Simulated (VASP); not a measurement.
The system is I.

```
I
1.0
     4.35311    0.00000    0.00000
     1.71770    3.99989    0.00000
     0.00000    0.00000    9.79344
I
4
Direct
  0.85070 0.14930 0.88440
  0.35070 0.64930 0.61560
  0.14930 0.85070 0.11560
  0.64930 0.35070 0.38440
```

```yaml
Program: VASP 6.6.1
Task: relaxation of cell and atoms
Functional: LDA
Potentials_or_basis: VASP PAW LDA potentials, release 64 (I)
Cutoff: 600 eV
k_mesh: 6 × 6 × 2
Occupations: gaussian, width 0.01 eV
Spin: no spin polarisation
```

At the start: pressure -0.9 GPa; volume 42.63 Å³/atom.

**Question.** How do energy, volume and symmetry change on relaxing?

**Answer.** Over 14 steps the energy falls by 72.3 meV/atom and the volume is 37.01 Å³/atom (-13.2 %); space group Cmce (No. 64, to 0.1 Å) before and after.

Step by step:
| step | energy change (eV) | largest force (eV/Å) | pressure (GPa) | volume (Å³) |
| --- | --- | --- | --- | --- |
| 1 | 0.0000 | 0.7222 | -0.88 | 170.52 |
| 2 | -0.1199 | 0.4044 | -1.16 | 164.78 |
| 3 | -0.2352 | 0.3665 | -0.58 | 150.15 |
| 4 | -0.2400 | 0.2004 | -0.88 | 153.14 |
| 5 | -0.2287 | 0.3022 | 1.58 | 144.56 |
| 6 | -0.2554 | 0.1921 | 0.09 | 149.34 |
| 7 | -0.2664 | 0.1509 | 0.11 | 148.75 |
| 8 | -0.2814 | 0.1567 | 0.24 | 146.95 |
| 9 | -0.2816 | 0.0515 | -0.57 | 148.75 |
| 10 | -0.2847 | 0.0496 | -0.18 | 147.85 |
| 11 | -0.2888 | 0.0210 | 0.04 | 147.29 |
| 12 | -0.2888 | 0.0234 | 0.05 | 147.26 |
| 13 | -0.2892 | 0.0122 | 0.01 | 147.66 |
| 14 | -0.2893 | 0.0037 | -0.02 | 148.02 |

Final structure:
```
I
1.0
     4.17362    0.16629    0.00000
     1.79967    3.76934    0.00000
     0.00000    0.00000    9.59154
I
4
Direct
  0.82523 0.17477 0.87704
  0.32523 0.67477 0.62296
  0.17477 0.82523 0.12296
  0.67477 0.32523 0.37704
```

The LDA cell relaxation behind this (4 atoms in its input) took 18 min (wall time) on one MPI rank of virtual AMD Turin. Command: `mpirun -np 1 vasp_std > vasp.out`. The host was shared with other jobs.
